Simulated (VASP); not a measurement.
A run of VASP 6.6.1:

INCAR

```
SYSTEM = NiO
ALGO = Normal ; EDIFF = 1E-6
ENCUT = 520 ; GGA = PE
ISIF = 2 ; ISMEAR = 0
ISPIN = 2 ; LASPH = .TRUE.
LCHARG = .FALSE. ; LDAU = .TRUE.
LDAUJ = 0 0 ; LDAUL = 2 -1
LDAUPRINT = 1 ; LDAUTYPE = 2
LDAUU = 6.2 0 ; LMAXMIX = 4
LORBIT = 11 ; LREAL = .FALSE.
LWAVE = .FALSE. ; MAGMOM = 2 -2 0 0
NBANDS = 28 ; NELM = 150
PREC = Accurate ; SIGMA = 0.05
```

The input KPOINTS:

```
k-points
0
G
  10 10 10
  0 0 0
```

POSCAR

```
NiO
1.0
   -2.1337897282     -2.1337897282      4.2675794564
   -4.2675794564     -2.1337897282      2.1337897282
   -2.1337897282     -4.2675794564      2.1337897282
Ni O
2 2
Direct
    0.0000000000      0.0000000000      0.0000000000
    0.5000000000      0.5000000000      0.5000000000
    1.2500000000     -0.7500000000     -0.7500000000
    1.7500000000     -0.2500000000     -0.2500000000
```

Potentials or basis: VASP PAW PBE potentials, release 64 (Ni, O).

The run is started by

```sh
$ cat potpaw_PBE.64/Ni/POTCAR potpaw_PBE.64/O/POTCAR > POTCAR
$ mpirun -np 1 vasp_std > vasp.out
```

Hardware: 1 thread of AMD EPYC 9R45 96-Core Processor (Zen 5) (shared host).

Task: How long does it take, and how much memory?

Result: It took 7 min on 1 thread of AMD EPYC 9R45 96-Core Processor (Zen 5) (shared host), peak memory 0.37 GiB. Counts: scf iterations 17, k points 116.
